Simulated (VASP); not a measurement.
# LiMg: single point with LDA

Crystal: LiMg.

```
CELL_PARAMETERS angstrom
3.02396 0.00000 0.00000
-1.51198 2.61882 0.00000
0.00000 0.00000 9.57504
ATOMIC_POSITIONS crystal
Li 0.66667 0.33333 0.62084
Li 0.33333 0.66667 0.37916
Mg 0.33333 0.66667 0.86796
Mg 0.66667 0.33333 0.13204
```

```
Program             : VASP 6.6.1
Task                : single point
Functional          : LDA
Potentials or basis : VASP PAW LDA potentials, release 64 (Li_sv, Mg)
Cutoff              : 750 eV
k mesh              : 8 × 8 × 3
Occupations         : fermi-dirac, width 0.1 eV
Spin                : no spin polarisation
```

```yaml
Pressure: 1.7 GPa
Largest_force: 0.003 eV/Å
Band_gap_on_the_k_mesh: zero (bands 5 and 6 overlap by 2.33 eV)
```

Forces in eV/Å, atoms in the order of the input:
```
Li   0.000  0.000  0.000
Li   0.000  0.000  0.000
Mg   0.000  0.000  0.003
Mg   0.000  0.000 -0.003
```

Levels at points of the mesh, in eV from the Fermi level:
| k point | band 3 | band 4 | band 5 | band 6 | band 7 | band 8 |
| --- | --- | --- | --- | --- | --- | --- |
| (0.00, 0.00, 0.00) | -6.65 | -4.67 | -3.09 | -0.64 | 1.34 | 7.29 |
| (0.50, 0.00, 0.00) | -1.58 | -1.32 | -0.11 | -0.08 | 1.44 | 1.95 |

Wall time 39 s on 1 thread of Intel Xeon 8481C, on a shared host, peak memory 0.22 GiB.
